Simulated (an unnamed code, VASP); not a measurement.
# TiO: VASP beside the unnamed code

Contents of POSCAR:

```
TiO
1.0
    2.7202516116      0.0000000000      0.0000000000
   -1.3601258058      2.4797968425      0.0000000000
    0.0000000000      0.0000000000      5.5705398661
Ti O
2 2
Direct
    0.3333333333      0.6666666667      0.2500000000
    0.6666666667      0.3333333333      0.7500000000
    0.0000000000      0.0000000000      0.0000000000
    0.0000000000      0.0000000000      0.5000000000
```

The input INCAR.step1:

```
ALGO = Normal ; EDIFF = 1E-4
ENCUT = 520 ; GGA = PE
ISMEAR = 0 ; LASPH = T
LCHARG = F ; LDAU = T
LDAUJ = 0 0 ; LDAUL = 2 -1
LDAUTYPE = 2 ; LDAUU = 4 0
LMAXMIX = 4 ; LREAL = F
LWAVE = T ; NBANDS = 26
NELM = 150 ; PREC = Accurate
SIGMA = 0.03
```

INCAR.step2

```
ALGO = Normal ; EDIFF = 1E-7
ENCUT = 520 ; ISIF = 2
ISMEAR = 0 ; ISTART = 1
LASPH = T ; LCHARG = F
LDAU = T ; LDAUJ = 0 0
LDAUL = 2 -1 ; LDAUPRINT = 1
LDAUTYPE = 2 ; LDAUU = 4 0
LMAXMIX = 4 ; LMIXTAU = T
LREAL = F ; LWAVE = F
METAGGA = R2SCAN ; NBANDS = 26
NELM = 150 ; PREC = Accurate
SIGMA = 0.03
```

The input KPOINTS:

```
k-points
0
Gamma
  12 12 6
```

Input for the unnamed code:

```yaml
crystal:
  lattice:
    - [2.7202516116, 0.0, 0.0]
    - [-1.3601258058, 2.4797968425, 0.0]
    - [0.0, 0.0, 5.5705398661]
  atoms:
    - { symbol: Ti, position: [0.3333333333, 0.6666666667, 0.25] }
    - { symbol: Ti, position: [0.6666666667, 0.3333333333, 0.75] }
    - { symbol: O, position: [0.0, 0.0, 0.0] }
    - { symbol: O, position: [0.0, 0.0, 0.5] }
basis:
  ecutwfc: 500
kpoints:
  mp_grid: { grid: [12, 12, 6] }
hamiltonian:
  xc: r2scan
  hubbard: { sites: [{ species: Ti, l: d, u_eff: 4.0 }] }
scf:
  occupations: { method: gaussian, width: 0.03 }
output:
  forces: true
  stress: true
  eigenvalues: true
  write_density: true
  write_potential: true
  elf: true
  volumetric_format: npy
```

Change from the starting cell: strain -0.0500 x Voigt [1, 0, 0, 0, 0, 0], atoms carried along.

Alike in both runs: task single point; functional r2SCAN; k mesh 12 × 12 × 6; occupations gaussian, width 0.03 eV; no spin polarisation; Hubbard terms Ti d U = 4.0 eV.

```csv
,VASP,unnamed code
version,VASP 6.6.1,unnamed code
potentials or method,"VASP PAW PBE potentials, release 64 (Ti_sv, O)","scalar-relativistic, plane waves, PAW"
plane-wave cutoff (eV),520,500
valence electrons in the cell,36,36
```

```tsv
	VASP	unnamed code	unnamed code less VASP
gap on the k mesh at the Fermi level (eV)	none	none	-
pressure (GPa)	20.3	12.8	-7.48
traceless stress, the component that is largest in VASP (GPa)	13.07	12.71	-0.361
rms of the force components (eV/Å)	0.037	0.025	-0.0122
```

VASP's potentials were made for PBE, not for r2SCAN. The programs project onto different local orbitals, so the same U acts differently, and such runs can settle in different states. Atom by atom the forces differ by 0.012 eV/Å (rms over components). A gap of «none» marks a metal or a gap that the smearing closes. The unnamed code's warnings: filled band counts differ across k points.

Run times:

- unnamed code: 70 s of wall time on 1 thread of an Intel Xeon at 2.5 GHz (Skylake/Cascade Lake), started by `dft run input.yaml --threads 1 --pin off --max-ram 2560MiB --backend cpu --events-out ev --progress --plain --runs-dir out`.

Each run was timed once on a shared host, so it is rough. A time includes anything else that the run computed. The unnamed code was a development build.
